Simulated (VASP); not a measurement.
# Li2S (Fm-3m) in VASP: single point with PBEsol

Aim: the single point of Li2S with PBEsol.

Everything below comes from runs of VASP 6.6.1. Logs are shortened: lines on timing, memory, paths and dates and some standing lists are left out, and cuts for length are marked.

## (1) The cell of the first run

The structure is cubic, space group Fm-3m (No. 225). The conventional cell has a = 5.655 Å, b = 5.655 Å, c = 5.655 Å, α = 90.00°, β = 90.00°, γ = 90.00°. Li (site symmetry -43m) has 4 S at 2.45 Å and 6 Li at 2.83 Å within 3.2 Å. S (site symmetry m-3m) has 8 Li at 2.45 Å within 3.2 Å.

## (2) Single point, PBEsol

INCAR reads:

```
SYSTEM = Li2S
ALGO = Normal
EDIFF = 1E-6
ENCUT = 750
GGA = PS
GGA_COMPAT = .FALSE.
ISIF = 2
ISMEAR = 0
LASPH = .TRUE.
LCHARG = .FALSE.
LREAL = .FALSE.
LWAVE = .FALSE.
NBANDS = 13
NELM = 120
PREC = Accurate
SIGMA = 0.02
```

KPOINTS reads:

```
k-points
0
G
  4 4 4
  0 0 0
```

POSCAR reads:

```
Li2S
1.0
    0.0000000000      2.8276120338      2.8276120338
    2.8276120338      0.0000000000      2.8276120338
    2.8276120338      2.8276120338      0.0000000000
Li S
2 1
Direct
    0.7500000000      0.7500000000      0.7500000000
    0.2500000000      0.2500000000      0.2500000000
    0.0000000000      0.0000000000      0.0000000000
```

Potentials or basis: VASP PAW PBE potentials, release 64 (Li_sv, S).

On the command line:

```
$ cat potpaw_PBE.64/Li_sv/POTCAR potpaw_PBE.64/S/POTCAR > POTCAR
$ mpirun -np 1 vasp_std > vasp.out
```

OUTCAR:

```text
SYSTEM = Li2S
   EDIFF = 1E-6
   ENCUT = 750
   GGA = PS
   ISIF = 2
   ISMEAR = 0
   LASPH = .TRUE.
   LREAL = .FALSE.
   NELM = 120
   PREC = Accurate

 ion  position               nearest neighbor table
   1  0.750  0.750  0.750-   3 2.45   3 2.45   3 2.45   3 2.45
   2  0.250  0.250  0.250-   3 2.45   3 2.45   3 2.45   3 2.45
   3  0.000  0.000  0.000-   1 2.45   2 2.45   1 2.45   1 2.45   1 2.45   2 2.45   2 2.45   2 2.45

  LATTYP: Found a face centered cubic cell.
 ALAT       =     5.6552240676

  Lattice vectors:

 A1 = (   0.0000000000,   2.8276120338,   2.8276120338)
 A2 = (   2.8276120338,   0.0000000000,   2.8276120338)
 A3 = (   2.8276120338,   2.8276120338,   0.0000000000)

Analysis of symmetry for initial positions (statically):
=====================================================================
 Subroutine PRICEL returns:
 Original cell was already a primitive cell.

 Routine SETGRP: Setting up the symmetry group for a
 face centered cubic supercell.

 Subroutine GETGRP returns: Found 48 space group operations
 (whereof 48 operations were pure point group operations)
 out of a pool of 48 trial point group operations.

The static configuration has the point symmetry O_h .

Analysis of symmetry for dynamics (positions and initial velocities):
=====================================================================
 Subroutine PRICEL returns:
 Original cell was already a primitive cell.

 Routine SETGRP: Setting up the symmetry group for a
 face centered cubic supercell.

 Subroutine GETGRP returns: Found 48 space group operations
 (whereof 48 operations were pure point group operations)
 out of a pool of 48 trial point group operations.

The dynamic configuration has the point symmetry O_h .

 Subroutine INISYM returns: Found 48 space group operations
 (whereof 48 operations are pure point group operations),
 and found     1 'primitive' translations

----------------------------------------------------------------------------------------

                                     Primitive cell

  volume of cell :      45.2157

  direct lattice vectors                    reciprocal lattice vectors
     0.000000000  2.827612034  2.827612034    -0.176827653  0.176827653  0.176827653
     2.827612034  0.000000000  2.827612034     0.176827653 -0.176827653  0.176827653
     2.827612034  2.827612034  0.000000000     0.176827653  0.176827653 -0.176827653

  length of vectors
     3.998847287  3.998847287  3.998847287     0.306274479  0.306274479  0.306274479

  position of ions in fractional coordinates (direct lattice)
     0.750000000  0.750000000  0.750000000
     0.250000000  0.250000000  0.250000000
     0.000000000  0.000000000  0.000000000

  ion indices of the primitive-cell ions
   primitive index   ion index
                 1           1
                 2           2
                 3           3

----------------------------------------------------------------------------------------

 KPOINTS: k-points

Automatic generation of k-mesh.
 Grid dimensions read from file:
 generate k-points for:    4    4    4

 Generating k-lattice:

  Cartesian coordinates                     Fractional coordinates (reciprocal lattice)
    -0.044206913  0.044206913  0.044206913     0.250000000  0.000000000  0.000000000
     0.044206913 -0.044206913  0.044206913     0.000000000  0.250000000  0.000000000
     0.044206913  0.044206913 -0.044206913     0.000000000  0.000000000  0.250000000

  Length of vectors
     0.076568620  0.076568620  0.076568620

  Shift w.r.t. Gamma in fractional coordinates (k-lattice)
     0.000000000  0.000000000  0.000000000

 Subroutine IBZKPT returns following result:
 ===========================================

 Found      8 irreducible k-points:

 Following reciprocal coordinates:
            Coordinates               Weight
  0.000000  0.000000  0.000000      1.000000
  0.250000  0.000000  0.000000      8.000000
  0.500000  0.000000  0.000000      4.000000
  0.250000  0.250000  0.000000      6.000000
  0.500000  0.250000  0.000000     24.000000
 -0.250000  0.250000  0.000000     12.000000
  0.500000  0.500000  0.000000      3.000000
 -0.250000  0.500000  0.250000      6.000000
   k-points           NKPTS =      8   k-points in BZ     NKDIM =      8   number of bands    NBANDS=     13
   number of dos      NEDOS =    301   number of ions     NIONS =      3
   total plane-waves  NPLWV =  46656
   dimension x,y,z NGX =    36 NGY =   36 NGZ =   36
   dimension x,y,z NGXF=    72 NGYF=   72 NGZF=   72
   ions per type =               2   1
   NGX,Y,Z   is equivalent  to a cutoff of  14.97, 14.97, 14.97 a.u.
   NGXF,Y,Z  is equivalent  to a cutoff of  29.93, 29.93, 29.93 a.u.
 SYSTEM =  Li2S
   PREC   = accura    normal or accurate (medium, high low for compatibility)
   ISTART =      0    job   : 0-new  1-cont  2-samecut
   ICHARG =      2    charge: 1-file 2-atom 10-const
   ISPIN  =      1    spin polarized calculation?
   LNONCOLLINEAR =      F non collinear calculations
   LSORBIT =      F    spin-orbit coupling
   LASPH  =      T    aspherical Exc in radial PAW
   ENCUT  =  750.0 eV  55.12 Ry    7.42 a.u.   8.93  8.93  8.93*2*pi/ulx,y,z
   NELM   =    120;   NELMIN=  2; NELMDL= -5     # of ELM steps
   EDIFF  = 0.1E-05   stopping-criterion for ELM
   LREAL  =      F    real-space projection
   EDIFFG = 0.1E-04   stopping-criterion for IOM
   NSW    =      0    number of steps for IOM
   IBRION =     -1    ionic relax: 0-MD 1-quasi-New 2-CG
   NFREE  =      0    steps in history (QN), initial steepest desc. (CG)
   ISIF   =      2    stress and relaxation
   ISYM   =      2    0-nonsym 1-usesym 2-fastsym
   POTIM  = 0.5000    time-step for ionic-motion
   TEBEG  =    0.0;   TEEND  =   0.0 temperature during run
   PSTRESS=    0.0 pullay stress
   NELECT =      12.0000    total number of electrons
   NUPDOWN=      -1.0000    fix difference up-down
   EMIN   =  10.00;   EMAX   =-10.00  energy-range for DOS
   EFERMI =   0.00;   METHOD = LEGACY
   ISMEAR =     0;   SIGMA  =   0.02  broadening in eV -4-tet -1-fermi 0-gaus
   EFERMI_NEDOS =   21; number of points for ismear=-14 and -15
   IALGO  =     38    algorithm
   IMIX   =      4    mixing-type and parameters
     AMIX     =   0.40;   BMIX     =  1.00
     AMIX_MAG =   1.60;   BMIX_MAG =  1.00
  volume/ion in A,a.u.               =      15.07       101.71
  Fermi-wavevector in a.u.,A,eV,Ry     =   1.052056  1.988097 15.059218  1.106821
  Thomas-Fermi vector in A             =   2.187123
   LORBIT       =      0    0 simple, 1 ext, 2 COOP (PROOUT), +10 PAW based schemes
   GGA     = PS    functional components
   LHFCALC =     F    Hartree Fock is set to
   AEXX    =    0.0000 exact exchange contribution
   IVDW    =     0    specifies the selected vdW correction
   LEPSILON=     F    determine dielectric tensor
   LRPA    =     F    only Hartree local field effects (RPA)
 non-spin polarized calculation
 Gauss-broadening in eV      SIGMA  =   0.02
  energy-cutoff  :      750.00
  volume of cell :       45.22
 maximum number of plane-waves:      2148
   NGX = 17   NGY = 17   NGZ = 17

 number of electron      11.9999996 magnetization

 Free energy of the ion-electron system (eV)
  ---------------------------------------------------
  ext. energy  EPLUGINS =         0.00000000
  ---------------------------------------------------
  free energy    TOTEN  =       -12.36758159 eV

  energy without entropy =      -12.36758159  energy(sigma->0) =      -12.36758159

 E-fermi :   1.6556     XC(G=0):  -8.7235

 val. band max:        1.5602259658   @ k =   0.0000   0.0000   0.0000
 cond. band min:       4.7589567065   @ k =   0.5000   0.5000   0.0000
 fundamental gap:      3.1987307407
 Fermi energy:         1.6555769581

 k-point     1 :       0.0000    0.0000    0.0000
  band No.  band energies     occupation
      1     -41.9005      2.00000
      2     -41.8506      2.00000
      3      -9.5206      2.00000
      4       1.5602      2.00000
      5       1.5602      2.00000
      6       1.5602      2.00000
      7       5.7711      0.00000
      8       7.7131      0.00000
      9       7.7131      0.00000
     10       7.7131      0.00000
     11      12.7485      0.00000
     12      12.7485      0.00000
     13      13.9363      0.00000

 k-point     2 :       0.2500    0.0000    0.0000
  band No.  band energies     occupation
      1     -41.8927      2.00000
      2     -41.8574      2.00000
      3      -9.3076      2.00000
      4      -0.2075      2.00000
      5       1.2678      2.00000
      6       1.2678      2.00000
      7       6.8899      0.00000
      8       8.2812      0.00000
      9       8.2812      0.00000
     10       8.9562      0.00000
     11      11.3721      0.00000
     12      11.3721      0.00000
     13      14.5689      0.00000

 k-point     3 :       0.5000    0.0000    0.0000
  band No.  band energies     occupation
      1     -41.8746      2.00000
      2     -41.8745      2.00000
      3      -9.0616      2.00000
      4      -1.4455      2.00000
      5       1.0289      2.00000
      6       1.0289      2.00000
      7       7.6592      0.00000
      8       8.0436      0.00000
      9       8.0436      0.00000
     10       9.9019      0.00000
     11      14.3971      0.00000
     12      14.3972      0.00000
     13      14.6701      0.00000
[... 49 lines left out ...]
 k-point     7 :       0.5000    0.5000    0.0000
  band No.  band energies     occupation
      1     -41.8824      2.00000
      2     -41.8660      2.00000
      3      -8.9295      2.00000
      4      -0.6857      2.00000
      5       0.0701      2.00000
      6       0.0701      2.00000
      7       4.7590      0.00000
      8       8.6348      0.00000
      9      12.6881      0.00000
     10      12.6881      0.00000
     11      13.7928      0.00000
     12      14.1313      0.00000
     13      14.1313      0.00000

 k-point     8 :      -0.2500    0.5000    0.2500
  band No.  band energies     occupation
      1     -41.8742      2.00000
      2     -41.8742      2.00000
      3      -8.9165      2.00000
      4      -0.3412      2.00000
      5      -0.3412      2.00000
      6      -0.3016      2.00000
      7       6.9200      0.00000
      8       8.7979      0.00000
      9      10.4786      0.00000
     10      10.4786      0.00000
     11      13.5330      0.00000
     12      13.5330      0.00000
     13      14.2964      0.00000

------------------------ aborting loop because EDIFF is reached ----------------------------------------

  FORCE on cell =-STRESS in cart. coord.  units (eV):
  Direction    XX          YY          ZZ          XY          YZ          ZX
  --------------------------------------------------------------------------------------
  -------------------------------------------------------------------------------------
  Total       -0.0036062     -0.0036062     -0.0036062     -0.0000000     -0.0000000      0.0000000
  in kB       -0.1277807     -0.1277807     -0.1277807     -0.0000000     -0.0000000      0.0000000
  external PRESSURE =      -0.1277807 kB  Pullay stress =       0.0000000 kB

 VOLUME and BASIS-vectors are now :
 -----------------------------------------------------------------------------
  energy-cutoff  :      750.00
  volume of cell :       45.22
      direct lattice vectors                 reciprocal lattice vectors
     0.000000000  2.827612034  2.827612034    -0.176827653  0.176827653  0.176827653
     2.827612034  0.000000000  2.827612034     0.176827653 -0.176827653  0.176827653
     2.827612034  2.827612034  0.000000000     0.176827653  0.176827653 -0.176827653

 POSITION                                       TOTAL-FORCE (eV/Angst)
 -----------------------------------------------------------------------------------
      4.24142      4.24142      4.24142        -0.000000     -0.000000     -0.000000
      1.41381      1.41381      1.41381         0.000000      0.000000      0.000000
      0.00000      0.00000      0.00000         0.000000     -0.000000     -0.000000
 -----------------------------------------------------------------------------------
    total drift:                                0.000000      0.000000      0.000000

  FREE ENERGIE OF THE ION-ELECTRON SYSTEM (eV)
  ---------------------------------------------------
  free  energy   TOTEN  =       -12.3675815905 eV

  energy  without entropy=      -12.3675815905  energy(sigma->0) =      -12.36758159
```

It took 7.7 s on 1 thread of AMD EPYC 7R13 (Zen 3), shared host; peak memory 0.16 GiB.

What came out:

| Quantity | Value |
| --- | --- |
| Free energy | -12.3676 eV |
| Pressure | 0.0 GPa |
| Band gap on the k mesh | 3.20 eV (least direct gap 4.21 eV) |

Caveat: the k points lie up to 0.48 Å⁻¹ apart; the PAW data sets were made with another functional, which shifts forces and pressure a little.
